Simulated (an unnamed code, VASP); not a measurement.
## One calculation of CoSi, two programs

```
Co Si
1.0
     4.38312    0.00000    0.00000
     0.00000    4.38312    0.00000
     0.00000    0.00000    4.38312
Co Si
4 4
Direct
  0.85410 0.64590 0.35410
  0.64590 0.35410 0.85410
  0.35410 0.85410 0.64590
  0.14590 0.14590 0.14590
  0.15654 0.34346 0.65654
  0.34346 0.65654 0.15654
  0.65654 0.15654 0.34346
  0.84346 0.84346 0.84346
```

Alike in both runs: task relaxation of cell and atoms; functional LDA; k mesh 8 × 8 × 8; occupations gaussian, width 0.1 eV; no spin polarisation.

|  | VASP | unnamed code |
| --- | --- | --- |
| version | VASP 6.6.1 | unnamed code |
| potentials or method | VASP PAW LDA potentials, release 64 (Co, Si) | scalar-relativistic, plane waves, PAW |
| plane-wave cutoff (eV) | 600 | 420 |
| valence electrons in the cell | 52 | 84 |

|  | VASP | unnamed code | unnamed code less VASP |
| --- | --- | --- | --- |
| gap on the k mesh at the Fermi level, each at its own relaxed structure (eV) | none | none | - |
| relaxed volume (Å³/atom) | 10.31 | 10.29 | -0.013 |
| relaxed length of the cell vector where the two differ most in proportion (Å) | 4.352 | 4.351 | -0.0018 |

The unnamed code warns that its potentials were made for another functional, while VASP's fit it. LDA's correlation is that of Perdew and Zunger in VASP and of Perdew and Wang (1992) in the unnamed code. A gap of «none» marks a metal or a gap that the smearing closes. VASP's potentials hold 52 valence electrons a cell and the unnamed code's 84, so a difference there can come from the potentials and not from the codes.

How long it took:

- unnamed code: 8.1 s of wall time on 8 threads of an Intel Xeon 6975P-C (Granite Rapids), started by `dft run input.yaml --threads 8 --pin off --max-ram 24576MiB --backend cpu --events-out ev --progress --plain --runs-dir out`.

Each run was timed once on a host shared with other jobs, which can slow it. The unnamed code's time covers its whole relaxation, of 6 steps. The unnamed code was a development build.
